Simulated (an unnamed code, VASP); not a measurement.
**In2O3: VASP beside the unnamed code**

File POSCAR:

```
In2O3
1.0
    2.8365217899      1.6376666190      4.7095946457
   -2.8365217899      1.6376666190      4.7095946457
    0.0000000000     -3.2753332379      4.7095946457
In O
4 6
Direct
    0.6406745828      0.6406745828      0.6406745828
    0.8593254172      0.8593254172      0.8593254172
    0.3593254172      0.3593254172      0.3593254172
    0.1406745828      0.1406745828      0.1406745828
    0.0464653643      0.7500000000      0.4535346357
    0.7500000000      0.4535346357      0.0464653643
    0.4535346357      0.0464653643      0.7500000000
    0.9535346357      0.2500000000      0.5464653643
    0.5464653643      0.9535346357      0.2500000000
    0.2500000000      0.5464653643      0.9535346357
```

INCAR.step1

```
PREC = Accurate
ENCUT = 520
EDIFF = 1E-5
ISMEAR = 0
SIGMA = 0.01
LREAL = False
LASPH = True
NELM = 80
ALGO = Normal
ISIF = 2
LWAVE = True
LCHARG = False
NBANDS = 55
GGA = PE
KPAR = 8
```

File INCAR.step2:

```
PREC = Accurate
ENCUT = 520
EDIFF = 1E-6
ISMEAR = 0
SIGMA = 0.01
LREAL = False
LASPH = True
NELM = 80
ALGO = Normal
ISIF = 2
LWAVE = False
LCHARG = False
GGA = PE
LHFCALC = True
HFSCREEN = 0.2079
PRECFOCK = Fast
NBANDS = 55
ISTART = 1
KPAR = 8
```

File KPOINTS:

```
Automatic mesh
0
Gamma
  4 4 4
```

Input for the unnamed code:

```yaml
crystal:
  lattice:
    - [2.8365217899, 1.637666619, 4.7095946457]
    - [-2.8365217899, 1.637666619, 4.7095946457]
    - [0.0, -3.2753332379, 4.7095946457]
  atoms:
    - { symbol: In, position: [0.6406745828, 0.6406745828, 0.6406745828] }
    - { symbol: In, position: [0.8593254172, 0.8593254172, 0.8593254172] }
    - { symbol: In, position: [0.3593254172, 0.3593254172, 0.3593254172] }
    - { symbol: In, position: [0.1406745828, 0.1406745828, 0.1406745828] }
    - { symbol: O, position: [0.0464653643, 0.75, 0.4535346357] }
    - { symbol: O, position: [0.75, 0.4535346357, 0.0464653643] }
    - { symbol: O, position: [0.4535346357, 0.0464653643, 0.75] }
    - { symbol: O, position: [0.9535346357, 0.25, 0.5464653643] }
    - { symbol: O, position: [0.5464653643, 0.9535346357, 0.25] }
    - { symbol: O, position: [0.25, 0.5464653643, 0.9535346357] }
kpoints:
  mp_grid: { grid: [4, 4, 4] }
  band_path:
    path:
      - [0.0, 0.0, 0.0]
      - [0.5, 0.5, 0.5]
      - [0.7617877973, 0.2382122027, 0.5]
      - [0.5, -0.2382122027, 0.2382122027]
      - [0.5, 0.0, 0.0]
      - [0.3691061014, -0.3691061014, 0.0]
      - [0.6308938986, 0.0, 0.3691061014]
      - [0.5, 0.0, 0.5]
      - [-0.020833, -0.020833, 0.260417]
    npoints: 1
hamiltonian:
  xc: hse06
scf:
  occupations: { method: fixed }
  n_extra_bands: 6
output:
  forces: true
  stress: true
  eigenvalues: true
  write_density: true
  write_potential: true
  elf: true
  volumetric_format: npy
```

Change from the starting cell: epitaxial_xy strain +3.0%.

Alike in both runs: task single point; functional HSE06; k mesh 4 × 4 × 4; no spin polarisation.

```csv
,VASP,unnamed code
version,VASP 6.6.1,unnamed code
potentials or method,"VASP PAW PBE potentials, release 64 (In_d, O)","plane waves, PAW"
plane-wave cutoff (eV),520,420
occupations,"gaussian, width 0.01 eV",fixed
valence electrons in the cell,88,88
```

VASP gave:

* gap on the k mesh at the Fermi level (eV): 2.33
* pressure (GPa): -6.7
* traceless stress, the component that is largest in VASP (GPa): 6.81
* rms of the force components (eV/Å): 0.020

Q: What did the unnamed code give for the same quantities?

A: gap on the k mesh at the Fermi level (eV): 2.34; pressure (GPa): -7.3; traceless stress, the component that is largest in VASP (GPa): 6.94; rms of the force components (eV/Å): 0.021.

Atom by atom the forces differ by 0.002 eV/Å (rms over components). The unnamed code's warnings: stress exchange threshold loose, stress scf threshold loose.

Run times:

- unnamed code: 54 s of wall time on 1 NVIDIA H100 GPU, with 2 threads of an AMD EPYC 7R13 (Zen 3).

Each run was timed once on a host shared with other jobs, which can slow it. A run may also have computed things that aren't shown. The unnamed code was a development build. These times show the scale of the cost.
